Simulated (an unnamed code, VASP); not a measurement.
## CrSO in VASP and in the unnamed code

File POSCAR:

```
CrSO
1.0
    2.8190687190      0.0000000000      0.0000000000
   -1.4095343595      2.4413851257      0.0000000000
    0.0000000000      0.0000000000     29.4349195984
Cr O S
1 1 1
Direct
    0.3333333333      0.6666666667      0.3112973840
    0.6666666667      0.3333333333      0.3471228743
    0.6666666667      0.3333333333      0.2588575996
```

Contents of INCAR.step1:

```
ALGO = Normal
DIPOL = 0.5 0.5 0.306
EDIFF = 1E-4
ENCUT = 520
GGA = PE
IDIPOL = 3
ISMEAR = 0
LASPH = T
LCHARG = F
LDIPOL = T
LREAL = F
LWAVE = T
NBANDS = 19
NELM = 60
PREC = Accurate
SIGMA = 0.01
```

Contents of INCAR.step2:

```
ALGO = Normal
DIPOL = 0.5 0.5 0.306
EDIFF = 1E-6
ENCUT = 520
IDIPOL = 3
ISIF = 2
ISMEAR = 0
ISTART = 1
LASPH = T
LCHARG = F
LDIPOL = T
LMIXTAU = T
LREAL = F
LWAVE = F
METAGGA = R2SCAN
NBANDS = 19
NELM = 60
PREC = Accurate
SIGMA = 0.01
```

File KPOINTS:

```
k-points
0
Gamma
  12 12 1
```

Input for the unnamed code:

```yaml
crystal:
  lattice:
    - [2.819068719, 0.0, 0.0]
    - [-1.4095343595, 2.4413851257, 0.0]
    - [0.0, 0.0, 29.4349195984]
  atoms:
    - { symbol: Cr, position: [0.3333333333, 0.6666666667, 0.311297384] }
    - { symbol: O, position: [0.6666666667, 0.3333333333, 0.3471228743] }
    - { symbol: S, position: [0.6666666667, 0.3333333333, 0.2588575996] }
  periodic: [true, true, false]
kpoints:
  mp_grid: { grid: [12, 12, 1] }
  band_path:
    path: [[0.0, 0.0, 0.0], [0.5, 0.0, 0.0], [0.3333333333, 0.3333333333, 0.0]]
    npoints: 1
hamiltonian:
  xc: r2scan
scf:
  occupations: { method: fixed }
  n_extra_bands: 4
output:
  forces: true
  stress: true
  eigenvalues: true
```

Alike in both runs: task single point; functional r2SCAN; k mesh 12 × 12 × 1; no spin polarisation.

```csv
,VASP,unnamed code
version,VASP 6.6.1,unnamed code
potentials or method,"VASP PAW PBE potentials, release 64 (Cr_pv, O, S)","plane waves, PAW"
plane-wave cutoff (eV),520,500
occupations,"gaussian, width 0.01 eV",fixed
valence electrons in the cell,24,26
```

The unnamed code gave:

```
gap on the k mesh at the Fermi level (eV) : 0.19
rms of the force components (eV/Å)        : 0.000
```

Problem. Estimate VASP's values.

Solution. gap on the k mesh at the Fermi level (eV): 0.18; rms of the force components (eV/Å): 0.040.

VASP's potentials were made for PBE, not for r2SCAN. Atom by atom the forces differ by 0.040 eV/Å (rms over components). VASP's potentials hold 24 valence electrons a cell and the unnamed code's 26, so a difference there can come from the potentials and not from the codes.

Run times:

- unnamed code: 15 s of wall time on 2 threads of an Arm Neoverse V1, started by `dft run input.yaml --threads 2 --pin off --max-ram 2764MiB --backend cpu --events-out ev --progress --plain --runs-dir out`.

Each time is that of a single run on a host shared with other jobs, which can slow it. A time includes anything else that the run computed. The unnamed code was a development build. These times show the scale of the cost.
